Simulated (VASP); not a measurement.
# SnO in VASP: single point with PBE+D3(BJ)

Aim: the single point of SnO with PBE+D3(BJ).

Program: VASP 6.6.1. These are calculated values, not measurements. Logs are shortened: lines on timing, memory, paths and dates and some standing lists are left out, and cuts for length are marked.

**1. The cell of the first run**

The cell holds a slab with vacuum, 8 atoms: a = 3.820 Å, b = 3.820 Å, c = 22.226 Å, α = 90.00°, β = 90.00°, γ = 90.00°.

**2. Single point, PBE+D3(BJ) (layers slid over each other)**

The input, INCAR:

```
SYSTEM = SnO
PREC = Accurate
ENCUT = 1000
EDIFF = 1E-6
ISMEAR = 0
SIGMA = 0.05
LREAL = .False.
LASPH = .True.
NELM = 120
ALGO = Normal
ISIF = 2
LWAVE = .False.
LCHARG = .True.
LDIPOL = .True.
IDIPOL = 3
DIPOL = 0.5 0.5 0.408
GGA = PE
IVDW = 12
LELF = .True.
LVHAR = .True.
LVACPOTAV = .True.
NBANDS = 50
GGA_COMPAT = .False.
NELMDL = -8
```

The input, KPOINTS:

```
regular mesh
0
Gamma
  7 7 1
  0 0 0
```

The input, POSCAR:

```
SnO
1.0
    3.8201636883      0.0000000000      0.0000000000
    0.0000000000      3.8201636883      0.0000000000
    0.0000000000      0.0000000000     22.2260802162
Sn O
4 4
Direct
    0.7500000000      0.2500000000      0.2024648501
    0.2500000000      0.7500000000      0.3087831971
    0.6250000000      1.1250000000      0.5067488283
    1.1250000000      0.6250000000      0.6130671753
    0.2500000000      0.2500000000      0.2556240236
    0.7500000000      0.7500000000      0.2556240236
    1.1250000000      1.1250000000      0.5599080018
    0.6250000000      0.6250000000      0.5599080018
```

Potentials or basis: VASP PAW PBE potentials, release 64 (Sn_d, O_h).

Command:

```sh
$ cat potpaw_PBE.64/Sn_d/POTCAR potpaw_PBE.64/O_h/POTCAR > POTCAR
$ mpirun -np 1 vasp_std > vasp.out
```

OUTCAR:

```text
SYSTEM = SnO
   PREC = Accurate
   ENCUT = 1000
   EDIFF = 1E-6
   ISMEAR = 0
   LREAL = .False.
   LASPH = .True.
   NELM = 120
   ISIF = 2
   GGA = PE
   IVDW = 12
   NELMDL = -8
 IVDW          = 12

 ion  position               nearest neighbor table
   1  0.750  0.250  0.202-   5 2.25   6 2.25   6 2.25   5 2.25   2 3.59   2 3.59   2 3.59   2 3.59

   2  0.250  0.750  0.309-   5 2.25   6 2.25   5 2.25   6 2.25   1 3.59   1 3.59   1 3.59   1 3.59

   3  0.625  0.125  0.507-   7 2.25   8 2.25   8 2.25   7 2.25   4 3.59   4 3.59   4 3.59   4 3.59

   4  0.125  0.625  0.613-   7 2.25   8 2.25   7 2.25   8 2.25   3 3.59   3 3.59   3 3.59   3 3.59

   5  0.250  0.250  0.256-   1 2.25   2 2.25   2 2.25   1 2.25
   6  0.750  0.750  0.256-   1 2.25   2 2.25   1 2.25   2 2.25
   7  0.125  0.125  0.560-   3 2.25   3 2.25   4 2.25   4 2.25
   8  0.625  0.625  0.560-   3 2.25   3 2.25   4 2.25   4 2.25

  LATTYP: Found a simple tetragonal cell.
 ALAT       =     3.8201636883
 C/A-ratio  =     5.8180962989

  Lattice vectors:

 A1 = (   3.8201636883,   0.0000000000,   0.0000000000)
 A2 = (   0.0000000000,   3.8201636883,   0.0000000000)
 A3 = (   0.0000000000,   0.0000000000,  22.2260802162)

Analysis of symmetry for initial positions (statically):
=====================================================================
 Subroutine PRICEL returns:
 Original cell was already a primitive cell.

 Routine SETGRP: Setting up the symmetry group for a
 simple tetragonal supercell.

 Subroutine GETGRP returns: Found  4 space group operations
 (whereof  1 operations were pure point group operations)
 out of a pool of 16 trial point group operations.

The static configuration has the point symmetry C_1 .
 The point group associated with its full space group is C_2h.

Analysis of symmetry for dynamics (positions and initial velocities):
=====================================================================
 Subroutine PRICEL returns:
 Original cell was already a primitive cell.

 Routine SETGRP: Setting up the symmetry group for a
 simple tetragonal supercell.

 Subroutine GETGRP returns: Found  4 space group operations
 (whereof  1 operations were pure point group operations)
 out of a pool of 16 trial point group operations.

The dynamic configuration has the point symmetry C_1 .
 The point group associated with its full space group is C_2h.

 Subroutine INISYM returns: Found  4 space group operations
 (whereof  1 operations are pure point group operations),
 and found     1 'primitive' translations

----------------------------------------------------------------------------------------

                                     Primitive cell

  volume of cell :     324.3596

  direct lattice vectors                    reciprocal lattice vectors
     3.820163688  0.000000000  0.000000000     0.261768888  0.000000000  0.000000000
     0.000000000  3.820163688  0.000000000     0.000000000  0.261768888  0.000000000
     0.000000000  0.000000000 22.226080216     0.000000000  0.000000000  0.044992189

  length of vectors
     3.820163688  3.820163688 22.226080216     0.261768888  0.261768888  0.044992189

  position of ions in fractional coordinates (direct lattice)
     0.750000000  0.250000000  0.202464850
     0.250000000  0.750000000  0.308783197
     0.625000000  0.125000000  0.506748828
     0.125000000  0.625000000  0.613067175
     0.250000000  0.250000000  0.255624024
     0.750000000  0.750000000  0.255624024
     0.125000000  0.125000000  0.559908002
     0.625000000  0.625000000  0.559908002

  ion indices of the primitive-cell ions
   primitive index   ion index
                 1           1
                 2           2
                 3           3
                 4           4
                 5           5
                 6           6
                 7           7
                 8           8

----------------------------------------------------------------------------------------

 KPOINTS: regular mesh

Automatic generation of k-mesh.
 Grid dimensions read from file:
 generate k-points for:    7    7    1

 Generating k-lattice:

  Cartesian coordinates                     Fractional coordinates (reciprocal lattice)
     0.037395555  0.000000000  0.000000000     0.142857143  0.000000000  0.000000000
     0.000000000  0.037395555  0.000000000     0.000000000  0.142857143  0.000000000
     0.000000000  0.000000000  0.044992189     0.000000000  0.000000000  1.000000000

  Length of vectors
     0.037395555  0.037395555  0.044992189

  Shift w.r.t. Gamma in fractional coordinates (k-lattice)
     0.000000000  0.000000000  0.000000000

 Subroutine IBZKPT returns following result:
 ===========================================

 Found     16 irreducible k-points:

 Following reciprocal coordinates:
            Coordinates               Weight
  0.000000  0.000000  0.000000      1.000000
  0.142857  0.000000  0.000000      4.000000
  0.285714  0.000000  0.000000      4.000000
  0.428571  0.000000  0.000000      4.000000
  0.142857  0.142857  0.000000      2.000000
 -0.142857  0.142857  0.000000      2.000000
[... 8 lines left out ...]
  0.428571  0.428571  0.000000      2.000000
 -0.428571  0.428571  0.000000      2.000000
   k-points           NKPTS =     16   k-points in BZ     NKDIM =     16   number of bands    NBANDS=     50
   number of dos      NEDOS =    301   number of ions     NIONS =      8
   total plane-waves  NPLWV = 384000
   dimension x,y,z NGX =    40 NGY =   40 NGZ =  240
   dimension x,y,z NGXF=    80 NGYF=   80 NGZF=  480
   ions per type =               4   4
   NGX,Y,Z   is equivalent  to a cutoff of  17.41, 17.41, 17.95 a.u.
   NGXF,Y,Z  is equivalent  to a cutoff of  34.81, 34.81, 35.90 a.u.
 SYSTEM =  SnO
   PREC   = accura    normal or accurate (medium, high low for compatibility)
   ISTART =      0    job   : 0-new  1-cont  2-samecut
   ICHARG =      2    charge: 1-file 2-atom 10-const
   ISPIN  =      1    spin polarized calculation?
   LNONCOLLINEAR =      F non collinear calculations
   LSORBIT =      F    spin-orbit coupling
   LASPH  =      T    aspherical Exc in radial PAW
   ENCUT  = 1000.0 eV  73.50 Ry    8.57 a.u.   9.85  9.85 57.31*2*pi/ulx,y,z
   NELM   =    120;   NELMIN=  2; NELMDL= -8     # of ELM steps
   EDIFF  = 0.1E-05   stopping-criterion for ELM
   LREAL  =      F    real-space projection
   EDIFFG = 0.1E-04   stopping-criterion for IOM
   NSW    =      0    number of steps for IOM
   IBRION =     -1    ionic relax: 0-MD 1-quasi-New 2-CG
   NFREE  =      0    steps in history (QN), initial steepest desc. (CG)
   ISIF   =      2    stress and relaxation
   ISYM   =      2    0-nonsym 1-usesym 2-fastsym
   POTIM  = 0.5000    time-step for ionic-motion
   TEBEG  =    0.0;   TEEND  =   0.0 temperature during run
   PSTRESS=    0.0 pullay stress
   NELECT =      80.0000    total number of electrons
   NUPDOWN=      -1.0000    fix difference up-down
   EMIN   =  10.00;   EMAX   =-10.00  energy-range for DOS
   EFERMI =   0.00;   METHOD = LEGACY
   ISMEAR =     0;   SIGMA  =   0.05  broadening in eV -4-tet -1-fermi 0-gaus
   EFERMI_NEDOS =   21; number of points for ismear=-14 and -15
   IALGO  =     38    algorithm
   IMIX   =      4    mixing-type and parameters
     AMIX     =   0.40;   BMIX     =  1.00
     AMIX_MAG =   1.60;   BMIX_MAG =  1.00
  volume/ion in A,a.u.               =      40.54       273.61
  Fermi-wavevector in a.u.,A,eV,Ry     =   1.026666  1.940118 14.341129  1.054043
  Thomas-Fermi vector in A             =   2.160571
   LORBIT       =      0    0 simple, 1 ext, 2 COOP (PROOUT), +10 PAW based schemes
   GGA     = PE    functional components
   LHFCALC =     F    Hartree Fock is set to
   AEXX    =    0.0000 exact exchange contribution
   IVDW    =    12    specifies the selected vdW correction
   LEPSILON=     F    determine dielectric tensor
   LRPA    =     F    only Hartree local field effects (RPA)
 non-spin polarized calculation
 Gauss-broadening in eV      SIGMA  =   0.05
  energy-cutoff  :     1000.00
  volume of cell :      324.36
 maximum number of plane-waves:     23352
   NGX = 19   NGY = 19   NGZ =115

 dipolmoment           0.000000      0.000000      0.000195 electrons x Angstroem

 number of electron      79.9999988 magnetization

 dipolmoment           0.000000      0.000000     -0.000004 electrons x Angstroem

 Free energy of the ion-electron system (eV)
  ---------------------------------------------------
  ext. energy  EPLUGINS =         0.00000000
  ---------------------------------------------------
  free energy    TOTEN  =       -45.21368217 eV

  energy without entropy =      -45.21368217  energy(sigma->0) =      -45.21368217

 E-fermi :   0.1094     XC(G=0):  -5.3483

 val. band max:       -0.1804859270   @ k =  -0.1429   0.1429   0.0000
 cond. band min:       2.4227901123   @ k =   0.0000   0.0000   0.0000
 fundamental gap:      2.6032760393
 Fermi energy:         0.1093903448

 k-point     1 :       0.0000    0.0000    0.0000
  band No.  band energies     occupation
      1     -20.9640      2.00000
      2     -20.9639      2.00000
      3     -20.6035      2.00000
      4     -20.6035      2.00000
      5     -20.5654      2.00000
      6     -20.5654      2.00000
[... 42 lines left out ...]
     49       5.2875      0.00000
     50       5.3029      0.00000

 k-point     2 :       0.1429    0.0000    0.0000
  band No.  band energies     occupation
      1     -20.9550      2.00000
      2     -20.9550      2.00000
      3     -20.6041      2.00000
      4     -20.6041      2.00000
      5     -20.5672      2.00000
      6     -20.5671      2.00000
[... 42 lines left out ...]
     49       5.4641      0.00000
     50       5.5728      0.00000

 k-point     3 :       0.2857    0.0000    0.0000
  band No.  band energies     occupation
      1     -20.9300      2.00000
      2     -20.9300      2.00000
      3     -20.7003      2.00000
      4     -20.7002      2.00000
      5     -20.5715      2.00000
      6     -20.5715      2.00000
[... 42 lines left out ...]
     49       5.7006      0.00000
     50       5.8700      0.00000

 k-point     4 :       0.4286    0.0000    0.0000
  band No.  band energies     occupation
      1     -20.8861      2.00000
      2     -20.8861      2.00000
      3     -20.8113      2.00000
      4     -20.8112      2.00000
      5     -20.5745      2.00000
      6     -20.5745      2.00000
[... 575 lines left out ...]
 k-point    15 :       0.4286    0.4286    0.0000
  band No.  band energies     occupation
      1     -20.9046      2.00000
      2     -20.9044      2.00000
      3     -20.8907      2.00000
      4     -20.8905      2.00000
      5     -20.5700      2.00000
      6     -20.5700      2.00000
[... 42 lines left out ...]
     49       6.0689      0.00000
     50       6.3283      0.00000

 k-point    16 :      -0.4286    0.4286    0.0000
  band No.  band energies     occupation
      1     -20.9046      2.00000
      2     -20.9044      2.00000
      3     -20.8907      2.00000
      4     -20.8905      2.00000
      5     -20.5700      2.00000
      6     -20.5700      2.00000
[... 42 lines left out ...]
     49       6.0656      0.00000
     50       6.3555      0.00000

------------------------ aborting loop because EDIFF is reached ----------------------------------------

 Edisp (eV)   -1.22296

 E8    (eV) :    -0.5408

  FORCE on cell =-STRESS in cart. coord.  units (eV):
  Direction    XX          YY          ZZ          XY          YZ          ZX
  --------------------------------------------------------------------------------------
  -------------------------------------------------------------------------------------
  Total       0.20127     0.20127    -0.16029     0.00733     0.06537     0.06537
  in kB       0.99417     0.99417    -0.79176     0.03619     0.32289     0.32289
  external pressure =        0.40 kB  Pullay stress =        0.00 kB

 VOLUME and BASIS-vectors are now :
 -----------------------------------------------------------------------------
  energy-cutoff  :     1000.00
  volume of cell :      324.36
      direct lattice vectors                 reciprocal lattice vectors
     3.820163688  0.000000000  0.000000000     0.261768888  0.000000000  0.000000000
     0.000000000  3.820163688  0.000000000     0.000000000  0.261768888  0.000000000
     0.000000000  0.000000000 22.226080216     0.000000000  0.000000000  0.044992189

 POSITION                                       TOTAL-FORCE (eV/Angst)
 -----------------------------------------------------------------------------------
      2.86512      0.95504      4.50000        -0.001322     -0.001322     -0.074736
      0.95504      2.86512      6.86304        -0.004649     -0.004649      0.161684
      2.38760      0.47752     11.26304         0.004649      0.004649     -0.161684
      0.47752      2.38760     13.62608         0.001322      0.001322      0.074736
      0.95504      0.95504      5.68152         0.002597     -0.007442      0.008344
      2.86512      2.86512      5.68152        -0.007442      0.002597      0.008344
      0.47752      0.47752     12.44456         0.007442     -0.002597     -0.008344
      2.38760      2.38760     12.44456        -0.002597      0.007442     -0.008344
 -----------------------------------------------------------------------------------
    total drift:                               -0.000000     -0.000000     -0.000487

  FREE ENERGIE OF THE ION-ELECTRON SYSTEM (eV)
  ---------------------------------------------------
  free  energy   TOTEN  =       -46.4366380522 eV

  energy  without entropy=      -46.4366380522  energy(sigma->0) =      -46.43663805

 vacuum level on the upper side and lower side of the slab         5.018         5.018
```

Run time: 23 min. Hardware: 1 thread of Intel Xeon Platinum 8488C (Sapphire Rapids), shared host; peak memory 1 GiB.

What came out:

```yaml
Free_energy: -46.4366 eV
Largest_force: 0.162 eV/Å
Band_gap_on_the_k_mesh: 2.60 eV (least direct gap 2.62 eV)
Dispersion_energy_per_atom: -0.153 eV
```

Forces on the atoms (eV/Å):
```
Sn  -0.001 -0.001 -0.075
Sn  -0.005 -0.005  0.162
Sn   0.005  0.005 -0.162
Sn   0.001  0.001  0.075
O    0.003 -0.007  0.008
O   -0.007  0.003  0.008
O    0.007 -0.003 -0.008
O   -0.003  0.007 -0.008
```

Levels at points of the mesh, in eV from the valence-band top:
| k point | band 37 | band 38 | band 39 | band 40 | band 41 | band 42 | band 43 | band 44 |
| --- | --- | --- | --- | --- | --- | --- | --- | --- |
| (0.00, 0.00, 0.00) | -1.88 | -1.88 | -0.47 | -0.02 | 2.60 | 2.94 | 2.94 | 3.74 |

Caveat: the cell differs from its parent crystal (layers slid over each other); spin-orbit coupling is left out, which moves the levels of the heavy elements.
